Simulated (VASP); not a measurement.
# Ti3C2 (P-6m2) in VASP: single point with PBE

Aim: the single point of Ti3C2 with PBE.

All numbers are computed with VASP 6.6.1; they aren't measurements. Logs are shortened: lines on timing, memory, paths and dates and some standing lists are left out, and cuts for length are marked.

## (1) The cell of the first run

The structure is hexagonal, space group P-6m2 (No. 187). The conventional cell has a = 4.643 Å, b = 4.643 Å, c = 4.084 Å, α = 90.00°, β = 90.00°, γ = 120.00°. Ti (site symmetry mm2) has 2 Ti at 1.93 Å and 2 C at 2.33 Å within 2.6 Å. C (site symmetry -6m2) has 2 C at 2.04 Å within 2.7 Å. C (site symmetry -6m2) has 2 C at 2.04 Å and 6 Ti at 2.33 Å within 2.7 Å.

The cell was built from a structure type or drawn by symmetry, and may not be a known phase.

## (2) Single point, PBE

INCAR

```
SYSTEM = Ti3C2
  ALGO = Normal
  EDIFF = 1E-6
  ENCUT = 520
  GGA = PE
  ISIF = 2
  ISMEAR = 0
  LASPH = .TRUE.
  LCHARG = .TRUE.
  LELF = .TRUE.
  LREAL = .FALSE.
  LVHAR = .TRUE.
  LWAVE = .FALSE.
  NBANDS = 30
  NELM = 100
  PREC = Accurate
  SIGMA = 0.1
```

KPOINTS

```
k-points
0
G
  6 6 4
  0 0 0
```

POSCAR

```
Ti3C2
1.0
    4.6430365900      0.0000000000      0.0000000000
   -2.3215183000      4.0209876400      0.0000000000
    0.0000000000      0.0000000000      4.0841344800
Ti C
3 2
Direct
    0.8048949600      0.1951050400      0.5000000000
    0.8048949600      0.6097899200      0.5000000000
    0.3902100800      0.1951050400      0.5000000000
    0.3333333300      0.6666666700      0.0000000000
    0.3333333300      0.6666666700      0.5000000000
```

Potentials or basis: VASP PAW PBE potentials, release 64 (Ti_sv, C).

On the command line:

```console
> cat potpaw_PBE.64/Ti_sv/POTCAR potpaw_PBE.64/C/POTCAR > POTCAR
> mpirun -np 1 vasp_std > vasp.out
```

OUTCAR:

```text
SYSTEM = Ti3C2
   EDIFF = 1E-6
   ENCUT = 520
   GGA = PE
   ISIF = 2
   ISMEAR = 0
   LASPH = .TRUE.
   LREAL = .FALSE.
   NELM = 100
   PREC = Accurate

 ion  position               nearest neighbor table
   1  0.805  0.195  0.500-   3 1.93   2 1.93   5 2.33   5 2.33   3 2.72   2 2.72
   2  0.805  0.610  0.500-   3 1.93   1 1.93   5 2.33   5 2.33   3 2.72   1 2.72
   3  0.390  0.195  0.500-   2 1.93   1 1.93   5 2.33   5 2.33   2 2.72   1 2.72
   4  0.333  0.667  0.000-   5 2.04   5 2.04
   5  0.333  0.667  0.500-   4 2.04   4 2.04   2 2.33   3 2.33   1 2.33   1 2.33   2 2.33   3 2.33

  LATTYP: Found a hexagonal cell.
 ALAT       =     4.6430365900
 C/A-ratio  =     0.8796257365

  Lattice vectors:

 A1 = (   4.6430365900,   0.0000000000,   0.0000000000)
 A2 = (  -2.3215183000,   4.0209876400,   0.0000000000)
 A3 = (   0.0000000000,   0.0000000000,   4.0841344800)

Analysis of symmetry for initial positions (statically):
=====================================================================
 Subroutine PRICEL returns:
 Original cell was already a primitive cell.

 Routine SETGRP: Setting up the symmetry group for a
 hexagonal supercell.

 Subroutine GETGRP returns: Found 12 space group operations
 (whereof 12 operations were pure point group operations)
 out of a pool of 24 trial point group operations.

The static configuration has the point symmetry D_3h.

Analysis of symmetry for dynamics (positions and initial velocities):
=====================================================================
 Subroutine PRICEL returns:
 Original cell was already a primitive cell.

 Routine SETGRP: Setting up the symmetry group for a
 hexagonal supercell.

 Subroutine GETGRP returns: Found 12 space group operations
 (whereof 12 operations were pure point group operations)
 out of a pool of 24 trial point group operations.

The dynamic configuration has the point symmetry D_3h.

 Subroutine INISYM returns: Found 12 space group operations
 (whereof 12 operations are pure point group operations),
 and found     1 'primitive' translations

----------------------------------------------------------------------------------------

                                     Primitive cell

  volume of cell :      76.2491

  direct lattice vectors                    reciprocal lattice vectors
     4.643036590  0.000000000  0.000000000     0.215376291  0.124347560  0.000000000
    -2.321518300  4.020987640  0.000000000     0.000000000  0.248695119  0.000000000
     0.000000000  0.000000000  4.084134480     0.000000000  0.000000000  0.244849920

  length of vectors
     4.643036590  4.643036595  4.084134480     0.248695119  0.248695119  0.244849920

  position of ions in fractional coordinates (direct lattice)
     0.804894960  0.195105040  0.500000000
     0.804894960  0.609789920  0.500000000
     0.390210080  0.195105040  0.500000000
     0.333333330  0.666666670  0.000000000
     0.333333330  0.666666670  0.500000000

  ion indices of the primitive-cell ions
   primitive index   ion index
                 1           1
                 2           2
                 3           3
                 4           4
                 5           5

----------------------------------------------------------------------------------------

 KPOINTS: k-points

Automatic generation of k-mesh.
 Grid dimensions read from file:
 generate k-points for:    6    6    4

 Generating k-lattice:

  Cartesian coordinates                     Fractional coordinates (reciprocal lattice)
     0.035896049  0.020724593  0.000000000     0.166666667  0.000000000  0.000000000
     0.000000000  0.041449187  0.000000000     0.000000000  0.166666667  0.000000000
     0.000000000  0.000000000  0.061212480     0.000000000  0.000000000  0.250000000

  Length of vectors
     0.041449187  0.041449187  0.061212480

  Shift w.r.t. Gamma in fractional coordinates (k-lattice)
     0.000000000  0.000000000  0.000000000

 Subroutine IBZKPT returns following result:
 ===========================================

 Found     21 irreducible k-points:

 Following reciprocal coordinates:
            Coordinates               Weight
  0.000000  0.000000  0.000000      1.000000
  0.166667 -0.000000  0.000000      6.000000
  0.333333  0.000000  0.000000      6.000000
  0.500000  0.000000  0.000000      3.000000
  0.166667  0.166667  0.000000      6.000000
  0.333333  0.166667  0.000000     12.000000
[... 13 lines left out ...]
  0.333333  0.166667  0.500000     12.000000
  0.333333  0.333333  0.500000      2.000000
   k-points           NKPTS =     21   k-points in BZ     NKDIM =     21   number of bands    NBANDS=     30
   number of dos      NEDOS =    301   number of ions     NIONS =      5
   total plane-waves  NPLWV =  38880
   dimension x,y,z NGX =    36 NGY =   36 NGZ =   30
   dimension x,y,z NGXF=    72 NGYF=   72 NGZF=   60
   ions per type =               3   2
   NGX,Y,Z   is equivalent  to a cutoff of  12.89, 12.89, 12.21 a.u.
   NGXF,Y,Z  is equivalent  to a cutoff of  25.78, 25.78, 24.42 a.u.
 SYSTEM =  Ti3C2
   PREC   = accura    normal or accurate (medium, high low for compatibility)
   ISTART =      0    job   : 0-new  1-cont  2-samecut
   ICHARG =      2    charge: 1-file 2-atom 10-const
   ISPIN  =      1    spin polarized calculation?
   LNONCOLLINEAR =      F non collinear calculations
   LSORBIT =      F    spin-orbit coupling
   LASPH  =      T    aspherical Exc in radial PAW
   ENCUT  =  520.0 eV  38.22 Ry    6.18 a.u.   8.63  8.63  7.59*2*pi/ulx,y,z
   NELM   =    100;   NELMIN=  2; NELMDL= -5     # of ELM steps
   EDIFF  = 0.1E-05   stopping-criterion for ELM
   LREAL  =      F    real-space projection
   EDIFFG = 0.1E-04   stopping-criterion for IOM
   NSW    =      0    number of steps for IOM
   IBRION =     -1    ionic relax: 0-MD 1-quasi-New 2-CG
   NFREE  =      0    steps in history (QN), initial steepest desc. (CG)
   ISIF   =      2    stress and relaxation
   ISYM   =      2    0-nonsym 1-usesym 2-fastsym
   POTIM  = 0.5000    time-step for ionic-motion
   TEBEG  =    0.0;   TEEND  =   0.0 temperature during run
   PSTRESS=    0.0 pullay stress
   NELECT =      44.0000    total number of electrons
   NUPDOWN=      -1.0000    fix difference up-down
   EMIN   =  10.00;   EMAX   =-10.00  energy-range for DOS
   EFERMI =   0.00;   METHOD = LEGACY
   ISMEAR =     0;   SIGMA  =   0.10  broadening in eV -4-tet -1-fermi 0-gaus
   EFERMI_NEDOS =   21; number of points for ismear=-14 and -15
   IALGO  =     38    algorithm
   IMIX   =      4    mixing-type and parameters
     AMIX     =   0.40;   BMIX     =  1.00
     AMIX_MAG =   1.60;   BMIX_MAG =  1.00
  volume/ion in A,a.u.               =      15.25       102.91
  Fermi-wavevector in a.u.,A,eV,Ry     =   1.362953  2.575607 25.274725  1.857640
  Thomas-Fermi vector in A             =   2.489398
   LORBIT       =      0    0 simple, 1 ext, 2 COOP (PROOUT), +10 PAW based schemes
   GGA     = PE    functional components
   LHFCALC =     F    Hartree Fock is set to
   AEXX    =    0.0000 exact exchange contribution
   IVDW    =     0    specifies the selected vdW correction
   LEPSILON=     F    determine dielectric tensor
   LRPA    =     F    only Hartree local field effects (RPA)
 non-spin polarized calculation
 Gauss-broadening in eV      SIGMA  =   0.10
  energy-cutoff  :      520.00
  volume of cell :       76.25
 maximum number of plane-waves:      2097
 NGX is ok and might be reduce to    36
   NGX = 17   NGY = 17   NGZ = 15

 number of electron      44.0000004 magnetization

 Free energy of the ion-electron system (eV)
  ---------------------------------------------------
  ext. energy  EPLUGINS =         0.00000000
  ---------------------------------------------------
  free energy    TOTEN  =       -30.02507961 eV

  energy without entropy =      -29.99758572  energy(sigma->0) =      -30.01133267

 E-fermi :   6.2537     XC(G=0): -10.5508

 val. band max:        6.1926893346   @ k =   0.3333   0.1667   0.5000
 cond. band min:       6.2643791184   @ k =   0.3333   0.1667   0.0000
 fundamental gap:      0.0716897837
 Fermi energy:         6.2537035616

 k-point     1 :       0.0000    0.0000    0.0000
  band No.  band energies     occupation
      1     -51.2784      2.00000
      2     -49.4172      2.00000
      3     -49.4172      2.00000
      4     -29.4795      2.00000
      5     -27.7336      2.00000
      6     -27.7336      2.00000
[... 22 lines left out ...]
     29       9.1372      0.00000
     30      10.7433      0.00000

 k-point     2 :       0.1667   -0.0000    0.0000
  band No.  band energies     occupation
      1     -51.2681      2.00000
      2     -49.4321      2.00000
      3     -49.4177      2.00000
      4     -29.4112      2.00000
      5     -27.7262      2.00000
      6     -27.6863      2.00000
[... 22 lines left out ...]
     29       9.6616      0.00000
     30      10.4119      0.00000

 k-point     3 :       0.3333    0.0000    0.0000
  band No.  band energies     occupation
      1     -51.2470      2.00000
      2     -49.4624      2.00000
      3     -49.4187      2.00000
      4     -29.2690      2.00000
      5     -27.7065      2.00000
      6     -27.5856      2.00000
[... 22 lines left out ...]
     29       9.3493      0.00000
     30       9.5735      0.00000

 k-point     4 :       0.5000    0.0000    0.0000
  band No.  band energies     occupation
      1     -51.2363      2.00000
      2     -49.4778      2.00000
      3     -49.4192      2.00000
      4     -29.1950      2.00000
      5     -27.6933      2.00000
      6     -27.5317      2.00000
[... 517 lines left out ...]
     29       9.3623      0.00000
     30       9.7911      0.00000

 k-point    20 :       0.3333    0.1667    0.5000
  band No.  band energies     occupation
      1     -51.2358      2.00000
      2     -49.4770      2.00000
      3     -49.4193      2.00000
      4     -29.1907      2.00000
      5     -27.6753      2.00000
      6     -27.5608      2.00000
[... 22 lines left out ...]
     29       9.5858      0.00000
     30       9.6835      0.00000

 k-point    21 :       0.3333    0.3333    0.5000
  band No.  band energies     occupation
      1     -51.2304      2.00000
      2     -49.4844      2.00000
      3     -49.4200      2.00000
      4     -29.1482      2.00000
      5     -27.6208      2.00000
      6     -27.5973      2.00000
[... 22 lines left out ...]
     29       9.5439      0.00000
     30       9.6217      0.00000

------------------------ aborting loop because EDIFF is reached ----------------------------------------

  FORCE on cell =-STRESS in cart. coord.  units (eV):
  Direction    XX          YY          ZZ          XY          YZ          ZX
  --------------------------------------------------------------------------------------
  -------------------------------------------------------------------------------------
  Total       16.0242135     16.0242136    -11.5135395     -0.0000000      0.0000000      0.0000000
  in kB      336.7072191    336.7072194   -241.9271228     -0.0000004      0.0000000      0.0000000
  external PRESSURE =     143.8291052 kB  Pullay stress =       0.0000000 kB

 VOLUME and BASIS-vectors are now :
 -----------------------------------------------------------------------------
  energy-cutoff  :      520.00
  volume of cell :       76.25
      direct lattice vectors                 reciprocal lattice vectors
     4.643036590  0.000000000  0.000000000     0.215376291  0.124347560  0.000000000
    -2.321518300  4.020987640  0.000000000     0.000000000  0.248695119  0.000000000
     0.000000000  0.000000000  4.084134480     0.000000000  0.000000000  0.244849920

 POSITION                                       TOTAL-FORCE (eV/Angst)
 -----------------------------------------------------------------------------------
      3.28422      0.78451      2.04207        10.607061     -6.123990      0.000000
      2.32152      2.45196      2.04207        -0.000000     12.247979     -0.000000
      1.35882      0.78451      2.04207       -10.607061     -6.123990      0.000000
     -0.00000      2.68066      0.00000         0.000000     -0.000000      0.000000
     -0.00000      2.68066      2.04207         0.000000     -0.000000      0.000000
 -----------------------------------------------------------------------------------
    total drift:                                0.000010     -0.000006      0.000000

  FREE ENERGIE OF THE ION-ELECTRON SYSTEM (eV)
  ---------------------------------------------------
  free  energy   TOTEN  =       -30.0250796082 eV

  energy  without entropy=      -29.9975857245  energy(sigma->0) =      -30.01133267
```

Wall time 2.3 min (1 thread of Intel Xeon 8259CL, shared host); peak memory 0.2 GiB.

Results:

```yaml
Free_energy: -30.0251 eV
Pressure: 14.4 GPa
Largest_force: 12.248 eV/Å
Band_gap_on_the_k_mesh: zero (bands 22 and 23 overlap by 0.71 eV)
```

Forces on the atoms (eV/Å):
```
Ti   10.607  -6.124   0.000
Ti    0.000  12.248   0.000
Ti  -10.607  -6.124   0.000
C     0.000   0.000   0.000
C     0.000   0.000   0.000
```

Caveat: the k points lie up to 0.38 Å⁻¹ apart, too coarse for converged energies and pressures of a metal; atoms lie so close that the PAW spheres overlap strongly, which falsifies energies and pressures; forces of over 1 eV/Å act on the atoms, so gaps and moduli don't describe the material at rest.
